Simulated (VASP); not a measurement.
Wanted: the native input for a VASP 6.6.1 run.

```
Task                   : single point
Functional             : PBEsol
Potentials or basis    : VASP PAW PBE potentials, release 64 (Cu, I)
Cutoff                 : 600 eV
k mesh                 : 3 × 3 × 3
Occupations            : fermi-dirac, width 0.02 eV
Spin                   : no spin polarisation
Dipole correction      : no
Further INCAR settings : ALGO = Normal; EDIFF = 1e-06; NBANDS = 26
```

The structure of CuI lies in POSCAR:

```
CuI
1.0
    2.0775000000      1.1994450000      6.8266670000
   -2.0775000000      1.1994450000      6.8266670000
    0.0000000000     -2.3988900000      6.8266670000
Cu I
2 2
Direct
    0.1293000000      0.1293000000      0.1293000000
    0.8707000000      0.8707000000      0.8707000000
    0.0000000000      0.0000000000      0.0000000000
    0.5000000000      0.5000000000      0.5000000000
```

One way to write it, as run:

INCAR

```
SYSTEM = CuI
  ALGO = Normal
  EDIFF = 1E-6
  ENCUT = 600
  GGA = PS
  GGA_COMPAT = .False.
  ISIF = 2
  ISMEAR = -1
  LASPH = .True.
  LCHARG = .False.
  LREAL = .False.
  LWAVE = .False.
  NBANDS = 26
  NELM = 120
  PREC = Accurate
  SIGMA = 0.02
```

KPOINTS

```
k-points
0
Gamma
  3 3 3
  0 0 0
```

Potentials or basis: VASP PAW PBE potentials, release 64 (Cu, I).

The run is started by

```bash
$ cat potpaw_PBE.64/Cu/POTCAR potpaw_PBE.64/I/POTCAR > POTCAR
$ mpirun -np 1 vasp_std > vasp.out
```

Results of the run:

```
Pressure               : 4.5 GPa
Largest force          : 0.899 eV/Å
Band gap on the k mesh : zero (filled and empty bands touch)
```

Caveat: the k points lie up to 0.59 Å⁻¹ apart; semilocal functionals underestimate gaps, and a narrow one can read as zero; the PAW data sets were made with another functional, which shifts forces and pressure a little; spin-orbit coupling is left out, which moves the levels of the heavy elements.

Wall time 3.1 min on 1 thread of AMD EPYC 7R43 64-Core Processor (Zen 3), on a shared host, peak memory 0.41 GiB.
